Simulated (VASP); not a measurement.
## La3NO2: single point with PBE

The system is La3NO2.

```xyz
6
Lattice="3.6964 0.0000 0.0000 -1.8482 3.2012 0.0000 0.0000 0.0000 8.9892" Properties=species:S:1:pos:R:3 pbc="T T T"
La    0.0000    2.1341    1.4798
La    1.8482    1.0671    7.5094
La    0.0000    0.0000    4.4946
N     0.0000    0.0000    0.0000
O     0.0000    2.1341    5.9420
O     1.8482    1.0671    3.0472
```

The cell was generated, and may not be a known phase.

```yaml
Program: VASP 6.6.1
Task: single point
Functional: PBE
Potentials_or_basis: VASP PAW PBE potentials, release 64 (La, N, O)
Cutoff: 600 eV
k_mesh: 5 × 5 × 2
Occupations: gaussian, width 0.2 eV
Spin: no spin polarisation
Dipole_correction: no
Further_INCAR_settings: ALGO = Normal; EDIFF = 1e-06; NBANDS = 34
```

```json
{"Pressure": "-0.6 GPa", "Largest force": "0.054 eV/Å", "Band gap on the k mesh": "zero (bands 25 and 26 overlap by 1.29 eV)"}
```

Forces on the atoms (eV/Å):
```
La   0.000  0.000 -0.044
La   0.000  0.000  0.044
La   0.000  0.000  0.000
N    0.000  0.000  0.000
O    0.000  0.000 -0.054
O    0.000  0.000  0.054
```

Levels at points of the mesh, in eV from the Fermi level:
```
           k point  band 21  band 22  band 23  band 24  band 25  band 26  band 27  band 28  band 29  band 30
(0.00, 0.00, 0.00)    -4.43    -2.93    -2.53    -2.53     1.09     1.10     1.31     1.31     1.34     1.47
(0.00, 0.00, 0.50)    -4.33    -3.17    -2.61    -2.61     0.65     0.83     1.57     1.57     1.68     1.68
```

It took 83 s on 1 thread of Intel(R) Xeon(R) Processor (Emerald Rapids) (shared host), peak memory 0.27 GiB.

Caveat: the k points lie up to 0.39 Å⁻¹ apart, too coarse for converged energies and pressures of a metal; spin-orbit coupling is left out, which moves the levels of the heavy elements.
